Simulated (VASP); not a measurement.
Wanted: the native input for a VASP 6.6.1 run.

```
Task                   : single point
Functional             : PBE
Potentials or basis    : VASP PAW PBE potentials, release 64 (W_sv, O_h)
Cutoff                 : 1000 eV
k mesh                 : 3 × 3 × 3
Occupations            : fermi-dirac, width 0.1 eV
Spin                   : no spin polarisation
Dipole correction      : no
Further INCAR settings : LREAL = Auto; ALGO = Normal; EDIFF = 1e-06; NBANDS = 129
```

The structure of W16O (a cell with a defect) lies in POSCAR:

```
W16O
1.0
    6.3200000000      0.0000000000      0.0000000000
    0.0000000000      6.3200000000      0.0000000000
    0.0000000000      0.0000000000      6.3200000000
W O
16 1
Direct
    0.0026165965     -0.0060157396      0.0009905483
    0.4960316190     -0.0060170554      0.0009863641
    0.0010442167      0.5000063320      0.0010125261
    0.0005700678     -0.0052580994      0.5009929384
    0.2493207408      0.2489301062      0.2492734530
    0.4976082123      0.5000057791      0.0010135385
    0.4981030464     -0.0052782357      0.5009916758
    0.7493239666      0.2380474517      0.2277316234
    0.0225485460      0.5108702996      0.5010098304
    0.2493275959      0.7549660852      0.2477109748
    0.2493242533      0.2489203173      0.7527330203
    0.4761158200      0.5108371321      0.5010180883
    0.7493292760      0.7542321536      0.2497769380
    0.7493258436      0.2381116188      0.7742008092
    0.2493298363      0.7549533276      0.7542875826
    0.7493302007      0.7542166163      0.7522337784
    0.7493492419      0.3744214505      0.5009456405
```

These files were run (other wordings do the same):

INCAR

```
SYSTEM = W16O
PREC     = Accurate       ! precision mode
ENCUT    = 1000           ! plane-wave cutoff, eV
EDIFF    = 1E-6           ! SCF threshold, eV
ISMEAR   = -1             ! smearing method
SIGMA    = 0.1            ! smearing width, eV
LREAL    = Auto         
LASPH    = .True.         ! aspherical terms in the spheres
NELM     = 120            ! most SCF steps
ALGO     = Normal         ! electronic algorithm
ISIF     = 2              ! what is computed and relaxed
LWAVE    = .False.        ! write WAVECAR
LCHARG   = .False.        ! write CHGCAR
GGA      = PE             ! functional
NBANDS   = 129            ! bands
GGA_COMPAT= .False.
```

KPOINTS

```
regular mesh
0
Gamma
  3 3 3
  0 0 0
```

Potentials or basis: VASP PAW PBE potentials, release 64 (W_sv, O_h).

The run is started by

```console
$ cat potpaw_PBE.64/W_sv/POTCAR potpaw_PBE.64/O_h/POTCAR > POTCAR
$ mpirun -np 1 vasp_std > vasp.out
```

It gave:

```yaml
Pressure: 20.4 GPa
Largest_force: 0.138 eV/Å
Band_gap_on_the_k_mesh: zero (bands 115 and 116 overlap by 0.15 eV)
```

Caveat: spin-orbit coupling is left out, which moves the levels of the heavy elements.

Wall time 32 min on 1 thread of Intel(R) Xeon(R) 6975P-C (Granite Rapids) (shared host), peak memory 1.2 GiB.
